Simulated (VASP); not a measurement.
Input of a VASP 6.6.1 run:

INCAR

```
ALGO = Normal
DIPOL = 0.5 0.5 0.257
EDIFF = 1E-6
ENCUT = 400
GGA = PE
GGA_COMPAT = False
IDIPOL = 3
ISIF = 2
ISMEAR = 0
IVDW = 12
LASPH = True
LCHARG = False
LDIPOL = True
LREAL = False
LWAVE = False
NBANDS = 16
NELM = 120
NELMDL = -8
PREC = Accurate
SIGMA = 0.05
```

Contents of KPOINTS:

```
k-points
0
Gamma
  6 6 1
```

POSCAR

```
GaSb
1.0
    4.3491655498      0.0000000000      0.0000000000
   -2.1745827749      3.7664878514      0.0000000000
    0.0000000000      0.0000000000     18.9102909690
Ga Sb
1 1
Direct
    0.3333333333      0.6666666667      0.2752546480
    0.6666666667      0.3333333333      0.2379656668
```

Potentials or basis: VASP PAW PBE potentials, release 64 (Ga_d, Sb).

Command:

```sh
$ cat potpaw_PBE.64/Ga_d/POTCAR potpaw_PBE.64/Sb/POTCAR > POTCAR
$ mpirun -np 1 vasp_std > vasp.out
```

(1) Predict the band gap on the k mesh.

(2) What does it give for the largest force?

(3) What does it give for the dispersion energy per atom?

## Answers

(1) 0.92 eV.

(2) 0.021 eV/Å.

(3) -0.141 eV.

Caveat: spin-orbit coupling is left out, which moves the levels of the heavy elements.

The PBE+D3(BJ) single point behind this (2 atoms in its input) needed 33 s of wall time on one MPI rank of AMD EPYC 7R13 (Zen 3). The host was shared with other jobs, which can slow a run.
